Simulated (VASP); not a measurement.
Here is a VASP 6.6.1 calculation.

File POSCAR:

```
GaP
1.0
    0.0000000000      2.8198361757      2.6267801270
    2.8198361757      0.0000000000      2.6267801270
    2.8198361757      2.8198361757      0.0000000000
Ga P
1 1
Direct
    0.0000000000      0.0000000000      0.0000000000
    0.2500000000      0.2500000000      0.2500000000
```

Contents of INCAR.step1:

```
PREC = Accurate
ENCUT = 500
EDIFF = 1E-8
ISMEAR = 0
SIGMA = 0.01
LREAL = False
LASPH = True
NELM = 100
ALGO = Normal
LWAVE = True
LCHARG = False
GGA = PS
```

Contents of INCAR.step2:

```
PREC = Accurate
ENCUT = 500
EDIFF = 1E-8
ISMEAR = 0
SIGMA = 0.01
LREAL = False
LASPH = True
NELM = 1
ALGO = Exact
LWAVE = True
LCHARG = False
GGA = PS
NBANDS = 238
LOPTICS = True
ISTART = 1
```

File INCAR.step3:

```
PREC = Accurate
ENCUT = 500
EDIFF = 1E-8
ISMEAR = 0
SIGMA = 0.01
LREAL = False
LASPH = True
ALGO = EVGW0
LWAVE = False
LCHARG = False
GGA = PS
NELMGW = 1
NBANDS = 238
ENCUTGW = 180.0
NOMEGA = 96
PRECFOCK = Fast
ISTART = 1
NBANDSGW = 17
OMEGAMAX = 20
```

File KPOINTS:

```
Automatic mesh
0
Gamma
  4 4 4
```

Potentials or basis: VASP PAW PBE potentials, release 64 (Ga_d_GW, P_GW).

Run with:

```bash
$ cat potpaw_PBE.64/Ga_d_GW/POTCAR potpaw_PBE.64/P_GW/POTCAR > POTCAR
$ cp INCAR.step1 INCAR
$ mpirun -np 1 vasp_std > vasp.out
$ cp INCAR.step2 INCAR
$ mpirun -np 1 vasp_std > vasp.out
$ cp INCAR.step3 INCAR
$ mpirun -np 1 vasp_std > vasp.out
```

Problem. Estimate the quasiparticle gap.

Solution. 1.63 eV.

Problem. Estimate the least direct quasiparticle gap.

Solution. 2.09 eV.

Problem. What does it give for the least direct gap of the starting levels on the mesh?

Solution. 1.21 eV.

Problem. What does it give for the band gap of the starting levels on the mesh?

Solution. 1.03 eV.

Caveat: the k points lie up to 0.49 Å⁻¹ apart; bands, screening cutoff and mesh are small and nothing is extrapolated, so the quasiparticle values aren't converged.

Run time: the VASP run behind this (2 atoms in its input) took 9.1 min of wall time on one MPI rank of Intel Xeon Platinum 8488C (Sapphire Rapids). The host was shared with other jobs, which can slow a run.
